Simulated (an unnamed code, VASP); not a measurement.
One calculation of SnO2, two programs

INCAR

```
PREC = Accurate
ENCUT = 520
EDIFF = 1E-7
ISMEAR = 0
SIGMA = 0.05
LREAL = F
LASPH = T
NELM = 60
ALGO = Normal
ISIF = 2
LWAVE = F
LCHARG = F
GGA = CA
NBANDS = 35
```

The input KPOINTS:

```
regular mesh
0
Gamma
  6 6 8
```

File POSCAR:

```
SnO2
1.0
    4.4379951872      0.0000000000      0.0000000000
    0.0000000000      5.0077012758      0.0000000000
    0.0000000000      0.0000000000      3.1900194031
Sn O
2 4
Direct
    0.5000000000      0.5000000000      0.5000000000
    0.0000000000      0.0000000000      0.0000000000
    0.3055669669      0.3065721211      0.0000000000
    0.8055669669      0.1934278789      0.5000000000
    0.1944330331      0.8065721211      0.5000000000
    0.6944330331      0.6934278789      0.0000000000
```

Input for the unnamed code:

```yaml
crystal:
  lattice:
    - [4.4379951872, 0.0, 0.0]
    - [0.0, 5.0077012758, 0.0]
    - [0.0, 0.0, 3.1900194031]
  atoms:
    - { symbol: Sn, position: [0.5, 0.5, 0.5] }
    - { symbol: Sn, position: [0.0, 0.0, 0.0] }
    - { symbol: O, position: [0.3055669669, 0.3065721211, 0.0] }
    - { symbol: O, position: [0.8055669669, 0.1934278789, 0.5] }
    - { symbol: O, position: [0.1944330331, 0.8065721211, 0.5] }
    - { symbol: O, position: [0.6944330331, 0.6934278789, 0.0] }
basis:
  ecutwfc: 420
kpoints:
  mp_grid: { grid: [6, 6, 8] }
hamiltonian:
  xc: lda
scf:
  occupations: { method: gaussian, width: 0.05 }
output:
  forces: true
  stress: true
  eigenvalues: true
```

Change from the starting cell: strain -0.0600 x Voigt [1, -1, 0, 0, 0, 0], atoms carried along.

Alike in both runs: task single point; functional LDA; k mesh 6 × 6 × 8; occupations gaussian, width 0.05 eV; no spin polarisation.

|  | VASP | unnamed code |
| --- | --- | --- |
| version | VASP 6.6.1 | unnamed code |
| potentials or method | VASP PAW LDA potentials, release 64 (Sn_d, O) | scalar-relativistic, plane waves, PAW |
| plane-wave cutoff (eV) | 520 | 420 |
| valence electrons in the cell | 52 | 52 |

```tsv
	VASP	unnamed code	unnamed code less VASP
gap on the k mesh at the Fermi level (eV)	1.13	1.10	-0.035
least direct gap on the mesh (eV)	1.13	1.10	-0.035
pressure (GPa)	1.1	0.0	-1.06
traceless stress, the component that is largest in VASP (GPa)	-5.30	-5.26	+0.042
rms of the force components (eV/Å)	0.042	0.047	+0.0050
```

LDA's correlation is that of Perdew and Zunger in VASP and of Perdew and Wang (1992) in the unnamed code. Atom by atom the forces differ by 0.010 eV/Å (rms over components).

Time and hardware:

- unnamed code: 18 s of wall time on 1 thread of an Intel Xeon at 2.5 GHz (Skylake/Cascade Lake), started by `dft run input.yaml --threads 1 --pin off --max-ram 2560MiB --backend cpu --events-out ev --progress --plain --runs-dir out`.

Each run was timed once on a host shared with other jobs, which can slow it. A run may also have computed things that aren't shown. The unnamed code was a development build. These times show the scale of the cost.
